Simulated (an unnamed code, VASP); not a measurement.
# Al3InN4 in VASP and in the unnamed code

Contents of INCAR:

```
ALGO = Normal
EDIFF = 1E-6
EDIFFG = -0.01
ENCUT = 600
GGA = PE
IBRION = 2
ISIF = 3
ISMEAR = 0
LASPH = T
LCHARG = F
LREAL = F
LWAVE = F
NELM = 80
NSW = 100
PREC = Accurate
SIGMA = 0.02
```

KPOINTS

```
k-points
0
Gamma
  8 8 4
```

The input POSCAR:

```
Al3InN4
1.0
    3.2240924057      0.0000000000      0.0000000000
    0.0000000000      3.2240924057      0.0000000000
    0.0000000000      0.0000000000      9.1370037891
Al In N
3 1 4
Direct
    0.0000000000      0.0000000000      0.7315807374
    0.0000000000      0.0000000000      0.2684192626
    0.5000000000      0.5000000000      0.5000000000
    0.5000000000      0.5000000000      0.0000000000
    0.5000000000      0.0000000000      0.8445200264
    0.0000000000      0.5000000000      0.1554799736
    0.5000000000      0.0000000000      0.3843499150
    0.0000000000      0.5000000000      0.6156500850
```

Input for the unnamed code:

```yaml
crystal:
  lattice:
    - [3.2240924057, 0.0, 0.0]
    - [0.0, 3.2240924057, 0.0]
    - [0.0, 0.0, 9.1370037891]
  atoms:
    - { symbol: Al, position: [0.0, 0.0, 0.7315807374] }
    - { symbol: Al, position: [0.0, 0.0, 0.2684192626] }
    - { symbol: Al, position: [0.5, 0.5, 0.5] }
    - { symbol: In, position: [0.5, 0.5, 0.0] }
    - { symbol: "N", position: [0.5, 0.0, 0.8445200264] }
    - { symbol: "N", position: [0.0, 0.5, 0.1554799736] }
    - { symbol: "N", position: [0.5, 0.0, 0.384349915] }
    - { symbol: "N", position: [0.0, 0.5, 0.615650085] }
basis:
  ecutwfc: 420
kpoints:
  mp_grid: { grid: [8, 8, 4] }
hamiltonian:
  xc: pbe
scf:
  occupations: { method: gaussian, width: 0.02 }
output:
  forces: true
  stress: true
  eigenvalues: true
  write_density: true
  write_potential: true
  elf: true
  volumetric_format: npy
relax:
  adjacent_minimum: "off"
  f_tol: 0.01
  max_steps: 80
  cell: { stress_tol: 0.05 }
```

Alike in both runs: task relaxation of cell and atoms; functional PBE; k mesh 8 × 8 × 4; occupations gaussian, width 0.02 eV; no spin polarisation.

|  | VASP | unnamed code |
| --- | --- | --- |
| version | VASP 6.6.1 | unnamed code |
| potentials or method | VASP PAW PBE potentials, release 64 (Al, In_d, N), cutoff 600 eV | scalar-relativistic, plane waves, PAW |
| valence electrons in the cell | 42 | 42 |

```tsv
	VASP	unnamed code	unnamed code less VASP
gap on the k mesh at the Fermi level, each at its own relaxed structure (eV)	1.95	1.94	-0.004
relaxed volume (Å³/atom)	11.83	11.85	+0.017
relaxed length of the cell vector where the two differ most (Å)	9.132	9.139	+0.0067
```

Cost of the runs:

|  | VASP | unnamed code |
| --- | --- | --- |
| wall time | not given | 91 s |
| run on | 1 core | 1 thread |
| processor | Intel Xeon Platinum 8488C (Sapphire Rapids) | Arm Neoverse N1 |
| launch command | `mpirun -np 1 vasp_std > vasp.out` | `dft run input.yaml --threads 1 --pin off --max-ram 2560MiB --backend cpu --events-out ev --progress --plain --runs-dir out` |

Each time is that of a single run on a shared host, so it is rough. The unnamed code's time covers its whole relaxation, of 4 steps. The unnamed code was a development build. These times show the scale of the cost.
